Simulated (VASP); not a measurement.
# BN in VASP: notebook, part 2 of 2

VASP 6.6.1.

### Step 3. Single point, PBE

File INCAR:

```
SYSTEM = BN
ALGO = Normal ; DIPOL = 0.5 0.5 0.500
EDIFF = 1E-6 ; ENCUT = 520
GGA = PE ; GGA_COMPAT = .FALSE.
IDIPOL = 3 ; ISIF = 2
ISMEAR = 0 ; LASPH = .TRUE.
LCHARG = .FALSE. ; LDIPOL = .TRUE.
LREAL = .FALSE. ; LWAVE = .FALSE.
NBANDS = 11 ; NELM = 120
NELMDL = -8 ; PREC = Accurate
SIGMA = 0.02
```

File KPOINTS:

```
k-points
0
G
  12 12 1
  0 0 0
```

File POSCAR:

```
BN
1.0
    2.4690000000      0.0000000000      0.0000000000
   -1.2345000000      2.1382167219      0.0000000000
    0.0000000000      0.0000000000     28.0000000000
B N
1 1
Direct
    0.3333333333      0.6666666667      0.5101964286
    0.6666666667      0.3333333333      0.4898035714
```

Potentials or basis: VASP PAW PBE potentials, release 64 (B, N).

Started as:

```bash
cat potpaw_PBE.64/B/POTCAR potpaw_PBE.64/N/POTCAR > POTCAR
mpirun -np 1 vasp_std > vasp.out
```

OUTCAR:

```text
SYSTEM = BN
   EDIFF = 1E-6
   ENCUT = 520
   GGA = PE
   ISIF = 2
   ISMEAR = 0
   LASPH = .TRUE.
   LREAL = .FALSE.
   NELM = 120
   NELMDL = -8
   PREC = Accurate

 ion  position               nearest neighbor table
   1  0.333  0.667  0.510-   2 1.54   2 1.54   2 1.54
   2  0.667  0.333  0.490-   1 1.54   1 1.54   1 1.54

  LATTYP: Found a hexagonal cell.
 ALAT       =     2.4690000000
 C/A-ratio  =    11.3406237343

  Lattice vectors:

 A1 = (   2.4690000000,   0.0000000000,   0.0000000000)
 A2 = (  -1.2345000000,   2.1382167219,   0.0000000000)
 A3 = (   0.0000000000,   0.0000000000,  28.0000000000)

Analysis of symmetry for initial positions (statically):
=====================================================================
 Subroutine PRICEL returns:
 Original cell was already a primitive cell.

 Routine SETGRP: Setting up the symmetry group for a
 hexagonal supercell.

 Subroutine GETGRP returns: Found  6 space group operations
 (whereof  6 operations were pure point group operations)
 out of a pool of 24 trial point group operations.

The static configuration has the point symmetry C_3v.

Analysis of symmetry for dynamics (positions and initial velocities):
=====================================================================
 Subroutine PRICEL returns:
 Original cell was already a primitive cell.

 Routine SETGRP: Setting up the symmetry group for a
 hexagonal supercell.

 Subroutine GETGRP returns: Found  6 space group operations
 (whereof  6 operations were pure point group operations)
 out of a pool of 24 trial point group operations.

The dynamic configuration has the point symmetry C_3v.

 Subroutine INISYM returns: Found  6 space group operations
 (whereof  6 operations are pure point group operations),
 and found     1 'primitive' translations

----------------------------------------------------------------------------------------

                                     Primitive cell

  volume of cell :     147.8192

  direct lattice vectors                    reciprocal lattice vectors
     2.469000000  0.000000000  0.000000000     0.405022276  0.233839720  0.000000000
    -1.234500000  2.138216722  0.000000000     0.000000000  0.467679440  0.000000000
     0.000000000  0.000000000 28.000000000     0.000000000  0.000000000  0.035714286

  length of vectors
     2.469000000  2.469000000 28.000000000     0.467679440  0.467679440  0.035714286

  position of ions in fractional coordinates (direct lattice)
     0.333333333  0.666666667  0.510196429
     0.666666667  0.333333333  0.489803571

  ion indices of the primitive-cell ions
   primitive index   ion index
                 1           1
                 2           2

----------------------------------------------------------------------------------------

 KPOINTS: k-points

Automatic generation of k-mesh.
 Grid dimensions read from file:
 generate k-points for:   12   12    1
[... 38 lines left out ...]
  0.333333  0.250000  0.000000     12.000000
  0.333333  0.333333  0.000000      2.000000
   k-points           NKPTS =     19   k-points in BZ     NKDIM =     19   number of bands    NBANDS=     11
   number of dos      NEDOS =    301   number of ions     NIONS =      2
   total plane-waves  NPLWV =  68040
   dimension x,y,z NGX =    18 NGY =   18 NGZ =  210
   dimension x,y,z NGXF=    36 NGYF=   36 NGZF=  420
   ions per type =               1   1
   NGX,Y,Z   is equivalent  to a cutoff of  12.12, 12.12, 12.47 a.u.
   NGXF,Y,Z  is equivalent  to a cutoff of  24.24, 24.24, 24.94 a.u.
 SYSTEM =  BN
   PREC   = accura    normal or accurate (medium, high low for compatibility)
   ISTART =      0    job   : 0-new  1-cont  2-samecut
   ICHARG =      2    charge: 1-file 2-atom 10-const
   ISPIN  =      1    spin polarized calculation?
   LNONCOLLINEAR =      F non collinear calculations
   LSORBIT =      F    spin-orbit coupling
   LASPH  =      T    aspherical Exc in radial PAW
   ENCUT  =  520.0 eV  38.22 Ry    6.18 a.u.   4.59  4.59 52.06*2*pi/ulx,y,z
   NELM   =    120;   NELMIN=  2; NELMDL= -8     # of ELM steps
   EDIFF  = 0.1E-05   stopping-criterion for ELM
   LREAL  =      F    real-space projection
   EDIFFG = 0.1E-04   stopping-criterion for IOM
   NSW    =      0    number of steps for IOM
   IBRION =     -1    ionic relax: 0-MD 1-quasi-New 2-CG
   NFREE  =      0    steps in history (QN), initial steepest desc. (CG)
   ISIF   =      2    stress and relaxation
   ISYM   =      2    0-nonsym 1-usesym 2-fastsym
   POTIM  = 0.5000    time-step for ionic-motion
   TEBEG  =    0.0;   TEEND  =   0.0 temperature during run
   PSTRESS=    0.0 pullay stress
   NELECT =       8.0000    total number of electrons
   NUPDOWN=      -1.0000    fix difference up-down
   EMIN   =  10.00;   EMAX   =-10.00  energy-range for DOS
   EFERMI =   0.00;   METHOD = LEGACY
   ISMEAR =     0;   SIGMA  =   0.02  broadening in eV -4-tet -1-fermi 0-gaus
   EFERMI_NEDOS =   21; number of points for ismear=-14 and -15
   IALGO  =     38    algorithm
   IMIX   =      4    mixing-type and parameters
     AMIX     =   0.40;   BMIX     =  1.00
     AMIX_MAG =   1.60;   BMIX_MAG =  1.00
  volume/ion in A,a.u.               =      73.91       498.77
  Fermi-wavevector in a.u.,A,eV,Ry     =   0.619243  1.170200  5.217318  0.383462
  Thomas-Fermi vector in A             =   1.677971
   LORBIT       =      0    0 simple, 1 ext, 2 COOP (PROOUT), +10 PAW based schemes
   GGA     = PE    functional components
   LHFCALC =     F    Hartree Fock is set to
   AEXX    =    0.0000 exact exchange contribution
   IVDW    =     0    specifies the selected vdW correction
   LEPSILON=     F    determine dielectric tensor
   LRPA    =     F    only Hartree local field effects (RPA)
 non-spin polarized calculation
 Gauss-broadening in eV      SIGMA  =   0.02
  energy-cutoff  :      520.00
  volume of cell :      147.82
 maximum number of plane-waves:      4030
   NGX =  9   NGY =  9   NGZ =105

 dipolmoment           0.000000      0.000000      0.000000 electrons x Angstroem

 number of electron       7.9999999 magnetization

 dipolmoment           0.000000      0.000000     -0.094004 electrons x Angstroem

 Free energy of the ion-electron system (eV)
  ---------------------------------------------------
  ext. energy  EPLUGINS =         0.00000000
  ---------------------------------------------------
  free energy    TOTEN  =       -15.21953262 eV

  energy without entropy =      -15.21953262  energy(sigma->0) =      -15.21953262

 E-fermi :  -3.8704     XC(G=0):  -1.6446

 val. band max:       -4.0041292615   @ k =   0.0000   0.0000   0.0000
 cond. band min:      -2.8587405840   @ k =   0.0000   0.0000   0.0000
 fundamental gap:      1.1453886775
 Fermi energy:        -3.8704006091

 k-point     1 :       0.0000    0.0000    0.0000
  band No.  band energies     occupation
      1     -21.9842      2.00000
      2     -10.1925      2.00000
      3      -4.0041      2.00000
      4      -4.0041      2.00000
      5      -2.8587      0.00000
      6      -0.5630      0.00000
      7      -0.0824      0.00000
      8       0.8767      0.00000
      9       2.0279      0.00000
     10       2.5970      0.00000
     11       2.8980      0.00000
[... 239 lines left out ...]
 k-point    19 :       0.3333    0.3333    0.0000
  band No.  band energies     occupation
      1     -17.7893      2.00000
      2     -11.1176      2.00000
      3     -11.0750      2.00000
      4      -5.1097      2.00000
      5      -1.4208      0.00000
      6       3.9547      0.00000
      7       7.4938      0.00000
      8       9.8654      0.00000
      9       9.9055      0.00000
     10      10.3950      0.00000
     11      10.5995      0.00000

------------------------ aborting loop because EDIFF is reached ----------------------------------------

 vacuum level on the upper side and lower side of the slab       (xc-potential included)        -1.589         1.571

  FORCE on cell =-STRESS in cart. coord.  units (eV):
  Direction    XX          YY          ZZ          XY          YZ          ZX
  --------------------------------------------------------------------------------------
  -------------------------------------------------------------------------------------
  Total        1.5112431      1.5112431     -4.7275265      0.0000000      0.0000000      0.0000000
  in kB       16.3800070     16.3800070    -51.2405414      0.0000000      0.0000000      0.0000000
  external PRESSURE =      -6.1601758 kB  Pullay stress =       0.0000000 kB

 VOLUME and BASIS-vectors are now :
 -----------------------------------------------------------------------------
  energy-cutoff  :      520.00
  volume of cell :      147.82
      direct lattice vectors                 reciprocal lattice vectors
     2.469000000  0.000000000  0.000000000     0.405022276  0.233839720  0.000000000
    -1.234500000  2.138216722  0.000000000     0.000000000  0.467679440  0.000000000
     0.000000000  0.000000000 28.000000000     0.000000000  0.000000000  0.035714286

 POSITION                                       TOTAL-FORCE (eV/Angst)
 -----------------------------------------------------------------------------------
     -0.00000      1.42548     14.28550         0.000000     -0.000000     -8.259078
      1.23450      0.71274     13.71450        -0.000000      0.000000      8.259078
 -----------------------------------------------------------------------------------
    total drift:                               -0.000000      0.000000     -0.000003

  FREE ENERGIE OF THE ION-ELECTRON SYSTEM (eV)
  ---------------------------------------------------
  free  energy   TOTEN  =       -15.2195326239 eV

  energy  without entropy=      -15.2195326239  energy(sigma->0) =      -15.21953262

 vacuum level on the upper side and lower side of the slab        -0.627         2.597
```

Run time: 1.7 min. Hardware: 1 thread of Intel Xeon 8259CL, shared host; peak memory 0.24 GiB.

What came out:

* Free energy: -15.2195 eV
* Largest force: 8.259 eV/Å
* Band gap on the k mesh: 1.15 eV

Forces on the atoms (eV/Å):
```
B    0.000  0.000 -8.259
N    0.000  0.000  8.259
```

Levels at points of the mesh, in eV from the valence-band top:
```
           k point  band 2  band 3  band 4  band 5  band 6  band 7
(0.00, 0.00, 0.00)   -6.19    0.00    0.00    1.15    3.44    3.92
(0.50, 0.00, 0.00)   -8.76   -2.82   -1.83    1.99    7.75   10.78
```

### Step 4. Single point, PBE

File INCAR:

```
PREC = Accurate ; ENCUT = 520
EDIFF = 1E-6 ; ISMEAR = 0
SIGMA = 0.02 ; LREAL = F
LASPH = T ; NELM = 120
ALGO = Normal ; ISIF = 2
LWAVE = F ; LCHARG = F
LDIPOL = T ; IDIPOL = 3
DIPOL = 0.5 0.5 0.500 ; GGA = PE
NBANDS = 11 ; GGA_COMPAT = F
NELMDL = -8
```

File KPOINTS:

```
Automatic mesh
0
Gamma
  12 12 1
```

File POSCAR:

```
BN
1.0
    2.4690000000      0.0000000000      0.0000000000
   -1.2345000000      2.1382167219      0.0000000000
    0.0000000000      0.0000000000     28.0000000000
B N
1 1
Direct
    0.3333333333      0.6666666667      0.5153035714
    0.6666666667      0.3333333333      0.4846964286
```

Started as:

```bash
cat potpaw_PBE.64/B/POTCAR potpaw_PBE.64/N/POTCAR > POTCAR
mpirun -np 1 vasp_std > vasp.out
```

Wall time 1.7 min (1 thread of Intel Xeon 8259CL, shared host); peak memory 0.24 GiB.

It converged, with:

| Quantity | Value |
| --- | --- |
| Free energy | -12.5977 eV |
| Largest force | 8.660 eV/Å |
| Band gap on the k mesh | zero (bands 4 and 5 overlap by 0.82 eV) |

Forces in eV/Å, atoms in the order of the input:
```
B    0.000  0.000 -8.660
N    0.000  0.000  8.660
```

Levels at points of the mesh, in eV from the Fermi level:
```
           k point  band 1  band 2  band 3  band 4  band 5  band 6  band 7  band 8  band 9
(0.00, 0.00, 0.00)  -17.92   -7.06   -0.79    0.76    0.76    3.71    4.47    5.34    6.36
(0.50, 0.00, 0.00)  -14.16   -8.44   -2.80   -1.85    0.42    5.38   10.23   10.37   11.07
```

### Step 5. Overview

```tsv
cell	gap on the mesh (eV)	largest force (eV/Å)
as given, atomic positions A	3.58	4.09
as given, atomic positions B	1.15	8.26
as given, atomic positions C	none	8.66
```

Alike in all rows: task single point; level PBE; potentials or basis VASP PAW PBE potentials, release 64 (B, N); no spin polarisation; k mesh 12 × 12 × 1; cutoff (eV) 520; smearing gaussian 0.02 eV.

Absolute energies hang on the potentials; compare differences alone.

The gap in the log of VASP goes by the Fermi energy; the results here count the filled bands.